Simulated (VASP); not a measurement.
SnS2, 3 atoms in the cell. The cell holds a slab with vacuum, 3 atoms: a = 3.885 Å, b = 3.885 Å, c = 31.916 Å, α = 90.00°, β = 90.00°, γ = 120.00°. 

| Item | Value |
| --- | --- |
| Program | VASP 6.6.1 |
| Task | single point |
| Functional | PBE |
| Dispersion | D3(BJ) |
| Potentials or basis | VASP PAW PBE potentials, release 64 (S, Sn_d) |
| Cutoff | 400 eV |
| k mesh | 9 × 9 × 1 |
| Occupations | methfessel-paxton, width 0.02 eV |
| Spin | no spin polarisation |
| Dipole correction | yes |
| Further INCAR settings | ALGO = Normal; EDIFF = 1e-06; NBANDS = 20; NELMDL = -8 |

Potentials or basis: VASP PAW PBE potentials, release 64 (S, Sn_d).

Run with:

```bash
$ cat potpaw_PBE.64/S/POTCAR potpaw_PBE.64/Sn_d/POTCAR > POTCAR
$ mpirun -np 1 vasp_std > vasp.out
```

Hardware: 1 thread of Intel(R) Xeon(R) Platinum 8259CL CPU @ 2.50GHz (Skylake/Cascade Lake), on a shared host.

Problem. How long does it take, and how much memory?

Solution. Run time: 110 s on 1 thread of Intel(R) Xeon(R) Platinum 8259CL CPU @ 2.50GHz (Skylake/Cascade Lake), on a shared host, peak memory 0.39 GiB. Counts: scf iterations 22, k points 12.
